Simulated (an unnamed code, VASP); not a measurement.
# GaAs: VASP beside the unnamed code

POSCAR

```
GaAs
1.0
    0.0000000000      2.6200000000      2.6200000000
    2.6200000000      0.0000000000      2.6200000000
    2.6200000000      2.6200000000      0.0000000000
Ga As
1 1
Direct
    0.0000000000      0.0000000000      0.0000000000
    0.5000000000      0.5000000000      0.5000000000
```

The input INCAR.step1:

```
PREC     = Accurate       # precision mode
ENCUT    = 520            # plane-wave cutoff, eV
EDIFF    = 1E-5           # SCF threshold, eV
ISMEAR   = 0              # smearing method
SIGMA    = 0.05           # smearing width, eV
LREAL    = F              # projectors in reciprocal space
LASPH    = T              # aspherical terms in the spheres
NELM     = 60             # most SCF steps
ALGO     = Normal         # electronic algorithm
ISIF     = 2              # what is computed and relaxed
LWAVE    = T              # write WAVECAR
NBANDS   = 16             # bands
GGA      = PE             # functional
```

Contents of INCAR.step2:

```
PREC     = Accurate       # precision mode
ENCUT    = 520            # plane-wave cutoff, eV
EDIFF    = 1E-6           # SCF threshold, eV
ISMEAR   = 0              # smearing method
SIGMA    = 0.05           # smearing width, eV
LREAL    = F              # projectors in reciprocal space
LASPH    = T              # aspherical terms in the spheres
NELM     = 60             # most SCF steps
ALGO     = Normal         # electronic algorithm
ISIF     = 2              # what is computed and relaxed
LWAVE    = F              # write WAVECAR
LCHARG   = T              # write CHGCAR
GGA      = PE             # functional
LHFCALC  = T              # exact exchange
AEXX     = 0.25           # exact-exchange fraction
PRECFOCK = Normal       
LELF     = T              # ELF
LVHAR    = T            
NBANDS   = 16             # bands
ISTART   = 1
```

KPOINTS

```
regular mesh
0
Gamma
  6 6 6
```

Input for the unnamed code:

```yaml
crystal:
  lattice:
    - [0.0, 2.62, 2.62]
    - [2.62, 0.0, 2.62]
    - [2.62, 2.62, 0.0]
  atoms:
    - { symbol: Ga, position: [0.0, 0.0, 0.0] }
    - { symbol: As, position: [0.5, 0.5, 0.5] }
basis:
  ecutwfc: 420
kpoints:
  mp_grid: { grid: [6, 6, 6] }
hamiltonian:
  xc: pbe0
scf:
  occupations: { method: gaussian, width: 0.05 }
output:
  forces: true
  stress: true
  eigenvalues: true
```

Alike in both runs: task single point; functional PBE0; k mesh 6 × 6 × 6; occupations gaussian, width 0.05 eV; no spin polarisation.

|  | VASP | unnamed code |
| --- | --- | --- |
| version | VASP 6.6.1 | unnamed code |
| potentials or method | VASP PAW PBE potentials, release 64 (Ga_d, As) | scalar-relativistic, plane waves, PAW |
| plane-wave cutoff (eV) | 520 | 420 |
| valence electrons in the cell | 18 | 28 |

|  | VASP | unnamed code | unnamed code less VASP |
| --- | --- | --- | --- |
| gap on the k mesh at the Fermi level (eV) | none | none | - |
| pressure (GPa) | 4.2 | 4.3 | +0.13 |

A gap of «none» marks a metal or a gap that the smearing closes. VASP's potentials hold 18 valence electrons a cell and the unnamed code's 28, so a difference there can come from the potentials and not from the codes. The unnamed code's warnings: filled band counts differ across k points, stress exchange threshold loose, stress scf threshold loose.

Cost of the runs:

|  | VASP | unnamed code |
| --- | --- | --- |
| wall time | not given | 5.7 s |
| run on | 1 core | 4 threads |
| processor | Intel Xeon Platinum 8488C (Sapphire Rapids) | AMD EPYC 9R45 (Zen 5) |
| launch command | `mpirun -np 1 vasp_std > vasp.out` | `dft run input.yaml --threads 4 --pin off --max-ram 12288MiB --backend cpu --events-out ev --progress --plain --runs-dir out` |

Each run was timed once on a host shared with other jobs, which can slow it. A run may also have computed things that aren't shown. The unnamed code was a development build.
